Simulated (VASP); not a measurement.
Here is a VASP 6.6.1 calculation.

Contents of INCAR:

```
PREC = Accurate ; ENCUT = 1340
EDIFF = 1E-6 ; ISMEAR = -1
SIGMA = 0.05 ; LREAL = F
LASPH = T ; NELM = 120
ALGO = Normal ; ISIF = 2
LWAVE = F ; LCHARG = F
GGA = RE ; IVDW = 13
NBANDS = 28 ; GGA_COMPAT = F
```

The input KPOINTS:

```
Automatic mesh
0
Gamma
  7 7 7
```

File POSCAR:

```
BaTiO3
1.0
    3.9736885800      0.0000000000      0.0000000000
    0.0000000000      3.9736885800      0.0000000000
    0.0000000000      0.0000000000      4.1495773695
Ba Ti O
1 1 3
Direct
    0.0000000000      0.0000000000     -0.0084530425
    0.5000000000      0.5000000000      0.4748509516
    0.0000000000      0.5000000000      0.5199023233
    0.5000000000      0.0000000000      0.5199023233
    0.5000000000      0.5000000000      0.0367974442
```

Potentials or basis: VASP PAW PBE potentials, release 64 (Ba_sv, Ti_sv, O_h).

Launch:

```console
$ cat potpaw_PBE.64/Ba_sv/POTCAR potpaw_PBE.64/Ti_sv/POTCAR potpaw_PBE.64/O_h/POTCAR > POTCAR
$ mpirun -np 1 vasp_std > vasp.out
```

(1) Estimate the pressure.

(2) Predict the band gap on the k mesh.

(3) Predict the dispersion energy per atom.

(4) What does it give for the largest force?

Answers

(1) 1.4 GPa.

(2) 1.95 eV (least direct gap 2.37 eV).

(3) -0.372 eV.

(4) 0.048 eV/Å.

Caveat: the PAW data sets were made with another functional, which shifts forces and pressure a little; spin-orbit coupling is left out, which moves the levels of the heavy elements.

The revPBE+D4 single point behind this (5 atoms in its input) took 3.4 min on one MPI rank of Intel Xeon Platinum 8488C (Sapphire Rapids). The host was shared with other jobs, which can slow a run.
